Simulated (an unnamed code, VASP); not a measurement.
One calculation of Sn3PbS4, two programs

The input INCAR:

```
SYSTEM = Sn3PbS4
PREC = Accurate
ENCUT = 520
EDIFF = 1E-6
ISMEAR = 0
SIGMA = 0.1
LREAL = .FALSE.
LASPH = .TRUE.
NELM = 60
ALGO = Normal
ISIF = 2
LWAVE = .FALSE.
LCHARG = .FALSE.
GGA = PE
NBANDS = 50
```

Contents of KPOINTS:

```
regular mesh
0
G
  4 4 4
  0 0 0
```

File POSCAR:

```
Sn3PbS4
1.0
    6.2252868000     -4.1416400000      0.0000000000
    6.2252868000      4.1416400000      0.0000000000
   -1.2320641000      0.0000000000      4.0163001000
Sn Pb S
3 1 4
Direct
    0.9897060000      0.4968690000      0.0608930000
    0.0041030000      0.0041030000      0.3908560000
    0.4968690000      0.9897060000      0.0608930000
    0.4954390000      0.4954390000      0.3932280000
    0.2716430000      0.7816110000      0.9313800000
    0.2241470000      0.2241470000      0.6141240000
    0.7253800000      0.7253800000      0.6148270000
    0.7816110000      0.2716430000      0.9313800000
```

Input for the unnamed code:

```yaml
crystal:
  lattice:
    - [6.2252868, -4.14164, 0.0]
    - [6.2252868, 4.14164, 0.0]
    - [-1.2320641, 0.0, 4.0163001]
  atoms:
    - { symbol: Sn, position: [0.989706, 0.496869, 0.060893] }
    - { symbol: Sn, position: [0.004103, 0.004103, 0.390856] }
    - { symbol: Sn, position: [0.496869, 0.989706, 0.060893] }
    - { symbol: Pb, position: [0.495439, 0.495439, 0.393228] }
    - { symbol: S, position: [0.271643, 0.781611, 0.93138] }
    - { symbol: S, position: [0.224147, 0.224147, 0.614124] }
    - { symbol: S, position: [0.72538, 0.72538, 0.614827] }
    - { symbol: S, position: [0.781611, 0.271643, 0.93138] }
basis:
  ecutwfc: 420
kpoints:
  mp_grid: { grid: [4, 4, 4] }
hamiltonian:
  xc: pbe
scf:
  occupations: { method: gaussian, width: 0.1 }
  lower_state_search: "off"
output:
  forces: true
  stress: true
  eigenvalues: true
```

Alike in both runs: task single point; functional PBE; k mesh 4 × 4 × 4; occupations gaussian, width 0.1 eV; no spin polarisation.

|  | VASP | unnamed code |
| --- | --- | --- |
| version | VASP 6.6.1 | unnamed code |
| potentials or method | VASP PAW PBE potentials, release 64 (Sn_d, Pb_d, S) | scalar-relativistic, plane waves, PAW |
| plane-wave cutoff (eV) | 520 | 420 |
| valence electrons in the cell | 80 | 80 |

The unnamed code gave:

```
gap on the k mesh at the Fermi level (eV)                     : 0.65
least direct gap on the mesh (eV)                             : 0.99
pressure (GPa)                                                : 0.0
traceless stress, the component that is largest in VASP (GPa) : 0.06
rms of the force components (eV/Å)                            : 0.005
```

Q: Which values does VASP return?

A: gap on the k mesh at the Fermi level (eV): 0.65; least direct gap on the mesh (eV): 0.98; pressure (GPa): -0.1; traceless stress, the component that is largest in VASP (GPa): 0.04; rms of the force components (eV/Å): 0.006.

Atom by atom the forces differ by 0.002 eV/Å (rms over components). With one functional, cell and mesh, what is left measures potentials, basis and numerics.

Neither program's run includes spin-orbit coupling.

Time and hardware:

- unnamed code: 9.2 s of wall time on 4 threads of an Arm Neoverse N1, started by `dft run input.yaml --threads 4 --pin off --max-ram 8192MiB --backend cpu --events-out ev --progress --plain --runs-dir out`.

Each run was timed once on a shared host, so it is rough. A run may also have computed things that aren't shown. The unnamed code was a development build.
